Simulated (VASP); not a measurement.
Input of a VASP 6.6.1 run:

File INCAR:

```
ALGO     = Normal         # electronic algorithm
DIPOL    = 0.5 0.5 0.649
EDIFF    = 1E-6           # SCF threshold, eV
ENCUT    = 400            # plane-wave cutoff, eV
GGA      = PS             # functional
GGA_COMPAT= False        
IDIPOL   = 3            
ISIF     = 2              # what is computed and relaxed
ISMEAR   = 0              # smearing method
IVDW     = 12             # dispersion correction
LASPH    = True           # aspherical terms in the spheres
LCHARG   = False          # write CHGCAR
LDIPOL   = True         
LREAL    = False          # projectors in reciprocal space
LWAVE    = False          # write WAVECAR
NBANDS   = 20             # bands
NELM     = 120            # most SCF steps
NELMDL   = -8           
PREC     = Accurate       # precision mode
SIGMA    = 0.04           # smearing width, eV
```

The input KPOINTS:

```
k-points
0
Gamma
  12 12 1
```

POSCAR

```
WS2
1.0
    3.1238468293      0.0000000000      0.0000000000
   -1.5619234146      2.7053307117      0.0000000000
    0.0000000000      0.0000000000     25.0476861761
S W
2 1
Direct
    0.3333333333      0.6666666667      0.5852361995
    0.3333333333      0.6666666667      0.7119716613
    0.6666666667      0.3333333333      0.6493246740
```

Potentials or basis: VASP PAW PBE potentials, release 64 (S, W_sv).

Launch:

```bash
$ cat potpaw_PBE.64/S/POTCAR potpaw_PBE.64/W_sv/POTCAR > POTCAR
$ mpirun -np 1 vasp_std > vasp.out
```

Q: Predict the largest force.

A: 0.598 eV/Å.

Q: What does it give for the dispersion energy per atom?

A: -0.252 eV.

Q: What does it give for the band gap on the k mesh?

A: 1.93 eV, indirect (least direct gap 2.08 eV).

Forces on the atoms (eV/Å):
```
S    0.000  0.000  0.571
S    0.000  0.000  0.027
W    0.000  0.000 -0.598
```

Caveat: the PAW data sets were made with another functional, which shifts forces and pressure a little; spin-orbit coupling is left out, which moves the levels of the heavy elements.

Run time: the PBEsol+D3(BJ) single point behind this (3 atoms in its input) took 37 s (wall time) on one MPI rank of Intel Xeon 6975P-C (Granite Rapids). The host was shared with other jobs.
